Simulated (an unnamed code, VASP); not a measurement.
# One calculation of LiCl, two programs

File POSCAR:

```
LiCl
1.0
    0.0000000000      2.5128749052      2.5128749052
    2.5128749052      0.0000000000      2.5128749052
    2.5128749052      2.5128749052      0.0000000000
Li Cl
1 1
Direct
    0.0000000000      0.0000000000      0.0000000000
    0.5000000000      0.5000000000      0.5000000000
```

INCAR.step1

```
SYSTEM = LiCl
PREC     = Accurate       ! precision mode
ENCUT    = 830            ! plane-wave cutoff, eV
ISMEAR   = 0              ! smearing method
SIGMA    = 0.02           ! smearing width, eV
LREAL    = .FALSE.        ! projectors in reciprocal space
LASPH    = .TRUE.         ! aspherical terms in the spheres
NELM     = 120            ! most SCF steps
NBANDS   = 12             ! bands
GGA      = PE             ! functional
ALGO     = Normal         ! electronic algorithm
EDIFF    = 1E-5           ! SCF threshold, eV
LWAVE    = .TRUE.         ! write WAVECAR
LCHARG   = .FALSE.        ! write CHGCAR
GGA_COMPAT= .FALSE.
```

INCAR.step2

```
SYSTEM = LiCl
PREC     = Accurate       ! precision mode
ENCUT    = 830            ! plane-wave cutoff, eV
EDIFF    = 1E-6           ! SCF threshold, eV
ISMEAR   = 0              ! smearing method
SIGMA    = 0.02           ! smearing width, eV
LREAL    = .FALSE.        ! projectors in reciprocal space
LASPH    = .TRUE.         ! aspherical terms in the spheres
NELM     = 120            ! most SCF steps
ALGO     = Normal         ! electronic algorithm
ISIF     = 2              ! what is computed and relaxed
LWAVE    = .FALSE.        ! write WAVECAR
LCHARG   = .FALSE.        ! write CHGCAR
METAGGA  = R2SCAN         ! meta-GGA
LMIXTAU  = .TRUE.       
NBANDS   = 12             ! bands
ISTART   = 1            
GGA_COMPAT= .FALSE.
```

Contents of KPOINTS:

```
regular mesh
0
G
  8 8 8
  0 0 0
```

Input for the unnamed code:

```yaml
crystal:
  lattice:
    - [0.0, 2.5128749052, 2.5128749052]
    - [2.5128749052, 0.0, 2.5128749052]
    - [2.5128749052, 2.5128749052, 0.0]
  atoms:
    - { symbol: Li, position: [0.0, 0.0, 0.0] }
    - { symbol: Cl, position: [0.5, 0.5, 0.5] }
basis:
  ecutwfc: 500
kpoints:
  mp_grid: { grid: [8, 8, 8] }
hamiltonian:
  xc: r2scan
scf:
  occupations: { method: gaussian, width: 0.02 }
output:
  forces: true
  stress: true
  eigenvalues: true
```

Alike in both runs: task single point; functional r2SCAN; k mesh 8 × 8 × 8; occupations gaussian, width 0.02 eV; no spin polarisation.

```csv
,VASP,unnamed code
version,VASP 6.6.1,unnamed code
potentials or method,"VASP PAW PBE potentials, release 64 (Li_sv, Cl)","scalar-relativistic, plane waves, PAW"
plane-wave cutoff (eV),830,500
valence electrons in the cell,10,10
```

```csv
,VASP,unnamed code,unnamed code less VASP
gap on the k mesh at the Fermi level (eV),7.61,7.59,-0.013
least direct gap on the mesh (eV),7.71,7.62,-0.085
pressure (GPa),1.6,2.0,+0.44
```

VASP's potentials were made for PBE, not for r2SCAN.

Cost of the runs:

- unnamed code: 7.7 s of wall time on 1 thread (processor not recorded), started by `dft run input.yaml --threads 1 --pin off --max-ram 1331MiB --backend cpu --events-out ev --progress --plain --runs-dir out`.

Each time is that of a single run on a shared host, so it is rough. A run may also have computed things that aren't shown. The unnamed code was a development build.
